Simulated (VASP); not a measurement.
# Hf (P6_3/mmc) in VASP: single point with LDA

Aim: the single point of Hf with LDA.

Everything below comes from runs of VASP 6.6.1. Logs are shortened: lines on timing, memory, paths and dates and some standing lists are left out, and cuts for length are marked.

## (1) The cell of the first run

It takes space group P6_3/mmc (No. 194, hexagonal). The conventional cell has a = 3.121 Å, b = 3.121 Å, c = 4.939 Å, α = 90.00°, β = 90.00°, γ = 120.00°. Within 4.0 Å of Hf (site symmetry -6m2) lie 12 Hf at 3.06 to 3.12 Å.

## (2) Single point, LDA

The input, INCAR:

```
PREC = Accurate
ENCUT = 500
EDIFF = 1E-6
ISMEAR = 0
SIGMA = 0.1
LREAL = F
LASPH = T
NELM = 120
ALGO = Normal
ISIF = 2
LWAVE = F
LCHARG = F
GGA = CA
NBANDS = 17
GGA_COMPAT = F
```

The input, KPOINTS:

```
Automatic mesh
0
Gamma
  15 15 8
```

The input, POSCAR:

```
Hf
1.0
    3.1209296481      0.0000000000      0.0000000000
   -1.5604648240      2.7028043587      0.0000000000
    0.0000000000      0.0000000000      4.9386878426
Hf
2
Direct
    0.3333333333      0.6666666667      0.2500000000
    0.6666666667      0.3333333333      0.7500000000
```

Potentials or basis: VASP PAW LDA potentials, release 64 (Hf_pv).

On the command line:

```console
$ cat potpaw_LDA.64/Hf_pv/POTCAR > POTCAR
$ mpirun -np 1 vasp_std > vasp.out
```

OUTCAR:

```text
PREC = Accurate
   ENCUT = 500
   EDIFF = 1E-6
   ISMEAR = 0
   LREAL = F
   LASPH = T
   NELM = 120
   ISIF = 2
   GGA = CA

 ion  position               nearest neighbor table
   1  0.333  0.667  0.250-   2 3.06   2 3.06   2 3.06   2 3.06   2 3.06   2 3.06
   2  0.667  0.333  0.750-   1 3.06   1 3.06   1 3.06   1 3.06   1 3.06   1 3.06

  LATTYP: Found a hexagonal cell.
 ALAT       =     3.1209296481
 C/A-ratio  =     1.5824412593

  Lattice vectors:

 A1 = (   3.1209296481,   0.0000000000,   0.0000000000)
 A2 = (  -1.5604648240,   2.7028043587,   0.0000000000)
 A3 = (   0.0000000000,   0.0000000000,   4.9386878426)

Analysis of symmetry for initial positions (statically):
=====================================================================
 Subroutine PRICEL returns:
 Original cell was already a primitive cell.

 Routine SETGRP: Setting up the symmetry group for a
 hexagonal supercell.

 Subroutine GETGRP returns: Found 24 space group operations
 (whereof 12 operations were pure point group operations)
 out of a pool of 24 trial point group operations.

The static configuration has the point symmetry D_3d.
 The point group associated with its full space group is D_6h.

Analysis of symmetry for dynamics (positions and initial velocities):
=====================================================================
 Subroutine PRICEL returns:
 Original cell was already a primitive cell.

 Routine SETGRP: Setting up the symmetry group for a
 hexagonal supercell.

 Subroutine GETGRP returns: Found 24 space group operations
 (whereof 12 operations were pure point group operations)
 out of a pool of 24 trial point group operations.

The dynamic configuration has the point symmetry D_3d.
 The point group associated with its full space group is D_6h.

 Subroutine INISYM returns: Found 24 space group operations
 (whereof 12 operations are pure point group operations),
 and found     1 'primitive' translations

----------------------------------------------------------------------------------------

                                     Primitive cell

  volume of cell :      41.6591

  direct lattice vectors                    reciprocal lattice vectors
     3.120929648  0.000000000  0.000000000     0.320417348  0.184993042  0.000000000
    -1.560464824  2.702804359  0.000000000     0.000000000  0.369986084  0.000000000
     0.000000000  0.000000000  4.938687843     0.000000000  0.000000000  0.202482933

  length of vectors
     3.120929648  3.120929648  4.938687843     0.369986084  0.369986084  0.202482933

  position of ions in fractional coordinates (direct lattice)
     0.333333333  0.666666667  0.250000000
     0.666666667  0.333333333  0.750000000

  ion indices of the primitive-cell ions
   primitive index   ion index
                 1           1
                 2           2

----------------------------------------------------------------------------------------

 KPOINTS: Automatic mesh

Automatic generation of k-mesh.
 Grid dimensions read from file:
 generate k-points for:   15   15    8

 Generating k-lattice:

  Cartesian coordinates                     Fractional coordinates (reciprocal lattice)
     0.021361157  0.012332869  0.000000000     0.066666667  0.000000000  0.000000000
     0.000000000  0.024665739  0.000000000     0.000000000  0.066666667  0.000000000
     0.000000000  0.000000000  0.025310367     0.000000000  0.000000000  0.125000000

  Length of vectors
     0.024665739  0.024665739  0.025310367

  Shift w.r.t. Gamma in fractional coordinates (k-lattice)
     0.000000000  0.000000000  0.000000000

 Subroutine IBZKPT returns following result:
 ===========================================

 Found    135 irreducible k-points:

 Following reciprocal coordinates:
            Coordinates               Weight
  0.000000  0.000000  0.000000      1.000000
  0.066667  0.000000  0.000000      6.000000
  0.133333 -0.000000  0.000000      6.000000
  0.200000  0.000000  0.000000      6.000000
  0.266667 -0.000000  0.000000      6.000000
  0.333333 -0.000000  0.000000      6.000000
[... 16 lines left out ...]
  0.333333  0.200000  0.000000     12.000000
  0.400000  0.200000  0.000000      6.000000
 [... further k-points ...]
   k-points           NKPTS =    135   k-points in BZ     NKDIM =    135   number of bands    NBANDS=     17
   number of dos      NEDOS =    301   number of ions     NIONS =      2
   total plane-waves  NPLWV =  20736
   dimension x,y,z NGX =    24 NGY =   24 NGZ =   36
   dimension x,y,z NGXF=    48 NGYF=   48 NGZF=   72
   ions per type =               2
   NGX,Y,Z   is equivalent  to a cutoff of  12.78, 12.78, 12.12 a.u.
   NGXF,Y,Z  is equivalent  to a cutoff of  25.57, 25.57, 24.24 a.u.
 SYSTEM =  unknown system
   PREC   = accura    normal or accurate (medium, high low for compatibility)
   ISTART =      0    job   : 0-new  1-cont  2-samecut
   ICHARG =      2    charge: 1-file 2-atom 10-const
   ISPIN  =      1    spin polarized calculation?
   LNONCOLLINEAR =      F non collinear calculations
   LSORBIT =      F    spin-orbit coupling
   LASPH  =      T    aspherical Exc in radial PAW
   ENCUT  =  500.0 eV  36.75 Ry    6.06 a.u.   5.69  5.69  9.00*2*pi/ulx,y,z
   NELM   =    120;   NELMIN=  2; NELMDL= -5     # of ELM steps
   EDIFF  = 0.1E-05   stopping-criterion for ELM
   LREAL  =      F    real-space projection
   EDIFFG = 0.1E-04   stopping-criterion for IOM
   NSW    =      0    number of steps for IOM
   IBRION =     -1    ionic relax: 0-MD 1-quasi-New 2-CG
   NFREE  =      0    steps in history (QN), initial steepest desc. (CG)
   ISIF   =      2    stress and relaxation
   ISYM   =      2    0-nonsym 1-usesym 2-fastsym
   POTIM  = 0.5000    time-step for ionic-motion
   TEBEG  =    0.0;   TEEND  =   0.0 temperature during run
   PSTRESS=    0.0 pullay stress
   NELECT =      20.0000    total number of electrons
   NUPDOWN=      -1.0000    fix difference up-down
   EMIN   =  10.00;   EMAX   =-10.00  energy-range for DOS
   EFERMI =   0.00;   METHOD = LEGACY
   ISMEAR =     0;   SIGMA  =   0.10  broadening in eV -4-tet -1-fermi 0-gaus
   EFERMI_NEDOS =   21; number of points for ismear=-14 and -15
   IALGO  =     38    algorithm
   IMIX   =      4    mixing-type and parameters
     AMIX     =   0.40;   BMIX     =  1.00
     AMIX_MAG =   1.60;   BMIX_MAG =  1.00
  volume/ion in A,a.u.               =      20.83       140.56
  Fermi-wavevector in a.u.,A,eV,Ry     =   1.281882  2.422406 22.357391  1.643222
  Thomas-Fermi vector in A             =   2.414226
   LORBIT       =      0    0 simple, 1 ext, 2 COOP (PROOUT), +10 PAW based schemes
   GGA     = CA    functional components
   LHFCALC =     F    Hartree Fock is set to
   AEXX    =    0.0000 exact exchange contribution
   IVDW    =     0    specifies the selected vdW correction
   LEPSILON=     F    determine dielectric tensor
   LRPA    =     F    only Hartree local field effects (RPA)
 non-spin polarized calculation
 Gauss-broadening in eV      SIGMA  =   0.10
  energy-cutoff  :      500.00
  volume of cell :       41.66
 maximum number of plane-waves:      1087
 NGX is ok and might be reduce to    24

 number of electron      19.9999997 magnetization

 Free energy of the ion-electron system (eV)
  ---------------------------------------------------
  ext. energy  EPLUGINS =         0.00000000
  ---------------------------------------------------
  free energy    TOTEN  =       -21.39369174 eV

  energy without entropy =      -21.38594541  energy(sigma->0) =      -21.38981858

 E-fermi :   5.3205     XC(G=0): -11.7999

 val. band max:        5.3155482651   @ k =   0.0000   0.0000   0.3750
 cond. band min:       5.3452334201   @ k =   0.0667   0.0000   0.2500
 fundamental gap:      0.0296851550
 Fermi energy:         5.3204693661

 k-point     1 :       0.0000    0.0000    0.0000
  band No.  band energies     occupation
      1     -25.6082      2.00000
      2     -24.6491      2.00000
      3     -24.6491      2.00000
      4     -24.4877      2.00000
      5     -24.4860      2.00000
      6     -24.4860      2.00000
[... 9 lines left out ...]
     16       7.9963      0.00000
     17      10.9410      0.00000

 k-point     2 :       0.0667    0.0000    0.0000
  band No.  band energies     occupation
      1     -25.5933      2.00000
      2     -24.6815      2.00000
      3     -24.6600      2.00000
      4     -24.5204      2.00000
      5     -24.4945      2.00000
      6     -24.4902      2.00000
[... 9 lines left out ...]
     16       7.8538      0.00000
     17      11.0609      0.00000

 k-point     3 :       0.1333   -0.0000    0.0000
  band No.  band energies     occupation
      1     -25.5500      2.00000
      2     -24.7733      2.00000
      3     -24.6899      2.00000
      4     -24.6158      2.00000
      5     -24.5149      2.00000
      6     -24.5026      2.00000
[... 9 lines left out ...]
     16       7.8434      0.00000
     17      11.3385      0.00000

 k-point     4 :       0.2000    0.0000    0.0000
  band No.  band energies     occupation
      1     -25.4819      2.00000
      2     -24.9083      2.00000
      3     -24.7511      2.00000
      4     -24.7325      2.00000
      5     -24.5492      2.00000
      6     -24.5222      2.00000
[... 9 lines left out ...]
     16       8.4692      0.00000
     17      11.6412      0.00000

 k-point     5 :       0.2667   -0.0000    0.0000
  band No.  band energies     occupation
      1     -25.3954      2.00000
      2     -25.0629      2.00000
      3     -24.8997      2.00000
      4     -24.7795      2.00000
      5     -24.5967      2.00000
      6     -24.5460      2.00000
[... 9 lines left out ...]
     16       9.2904      0.00000
     17      11.8914      0.00000

 k-point     6 :       0.3333   -0.0000    0.0000
  band No.  band energies     occupation
      1     -25.2993      2.00000
      2     -25.2096      2.00000
      3     -25.0360      2.00000
      4     -24.8230      2.00000
      5     -24.6553      2.00000
      6     -24.5697      2.00000
[... 9 lines left out ...]
     16      10.2344      0.00000
     17      12.0650      0.00000

 k-point     7 :       0.4000   -0.0000    0.0000
  band No.  band energies     occupation
      1     -25.3232      2.00000
      2     -25.2073      2.00000
      3     -25.1390      2.00000
      4     -24.8562      2.00000
      5     -24.7178      2.00000
      6     -24.5886      2.00000
[... 9 lines left out ...]
     16      11.1874      0.00000
     17      12.1677      0.00000

 k-point     8 :       0.4667   -0.0000    0.0000
  band No.  band energies     occupation
      1     -25.3849      2.00000
      2     -25.1942      2.00000
      3     -25.1438      2.00000
      4     -24.8742      2.00000
      5     -24.7651      2.00000
      6     -24.5992      2.00000
[... 9 lines left out ...]
     16      12.1842      0.00000
     17      12.2140      0.00000
[... 203 lines left out ...]
      1     -25.2943      2.00000
      2     -25.1751      2.00000
      3     -25.1340      2.00000
      4     -24.9043      2.00000
      5     -24.7408      2.00000
      6     -24.6669      2.00000
[... 9 lines left out ...]
     16      11.8367      0.00000
     17      12.1207      0.00000

 k-point    20 :       0.4000    0.1333    0.0000
  band No.  band energies     occupation
      1     -25.3499      2.00000
      2     -25.1640      2.00000
      3     -25.1097      2.00000
      4     -24.9385      2.00000
      5     -24.7913      2.00000
      6     -24.6815      2.00000
[... 9 lines left out ...]
     16      11.8598      0.00000
     17      12.8206      0.00000

 k-point    21 :       0.2000    0.2000    0.0000
  band No.  band energies     occupation
      1     -25.2742      2.00000
      2     -25.1303      2.00000
      3     -25.1052      2.00000
      4     -24.8273      2.00000
      5     -24.6712      2.00000
      6     -24.6682      2.00000
[... 9 lines left out ...]
     16      11.0726      0.00000
     17      11.6708      0.00000

 k-point    22 :       0.2667    0.2000    0.0000
  band No.  band energies     occupation
      1     -25.2281      2.00000
      2     -25.1826      2.00000
      3     -25.1375      2.00000
      4     -24.9017      2.00000
      5     -24.7348      2.00000
      6     -24.7226      2.00000
[... 9 lines left out ...]
     16      11.6480      0.00000
     17      12.0909      0.00000

 k-point    23 :       0.3333    0.2000    0.0000
  band No.  band energies     occupation
      1     -25.2942      2.00000
      2     -25.1388      2.00000
      3     -25.0991      2.00000
      4     -24.9741      2.00000
      5     -24.7994      2.00000
      6     -24.7572      2.00000
[... 9 lines left out ...]
     16      11.6288      0.00000
     17      12.7098      0.00000

 k-point    24 :       0.4000    0.2000    0.0000
  band No.  band energies     occupation
      1     -25.3172      2.00000
      2     -25.1306      2.00000
      3     -25.0584      2.00000
      4     -25.0090      2.00000
      5     -24.8333      2.00000
      6     -24.7691      2.00000
[... 9 lines left out ...]
     16      11.6211      0.00000
     17      12.2488      0.00000

 [... further k-points ...]
[... 5 lines left out ...]
  --------------------------------------------------------------------------------------
  -------------------------------------------------------------------------------------
  Total        0.0214158      0.0214158      0.0161458      0.0000000     -0.0000000      0.0000000
  in kB        0.8236330      0.8236330      0.6209566      0.0000000     -0.0000000      0.0000000
  external PRESSURE =       0.7560742 kB  Pullay stress =       0.0000000 kB

 VOLUME and BASIS-vectors are now :
 -----------------------------------------------------------------------------
  energy-cutoff  :      500.00
  volume of cell :       41.66
      direct lattice vectors                 reciprocal lattice vectors
     3.120929648  0.000000000  0.000000000     0.320417348  0.184993042  0.000000000
    -1.560464824  2.702804359  0.000000000     0.000000000  0.369986084  0.000000000
     0.000000000  0.000000000  4.938687843     0.000000000  0.000000000  0.202482933

 POSITION                                       TOTAL-FORCE (eV/Angst)
 -----------------------------------------------------------------------------------
     -0.00000      1.80187      1.23467         0.000000     -0.000000      0.000000
      1.56046      0.90093      3.70402        -0.000000      0.000000      0.000000
 -----------------------------------------------------------------------------------
    total drift:                                0.000000     -0.000000      0.000000

  FREE ENERGIE OF THE ION-ELECTRON SYSTEM (eV)
  ---------------------------------------------------
  free  energy   TOTEN  =       -21.3936917406 eV

  energy  without entropy=      -21.3859454117  energy(sigma->0) =      -21.38981858
```

It took 59 s on 1 thread of Intel Xeon 8481C, shared host; peak memory 0.19 GiB.

What came out:

- Free energy: -21.3937 eV
- Pressure: 0.1 GPa
- Band gap on the k mesh: zero (bands 10 and 11 overlap by 1.54 eV)

Caveat: spin-orbit coupling is left out, which moves the levels of the heavy elements.

The gap in the log of VASP goes by the Fermi energy; the results here count the filled bands.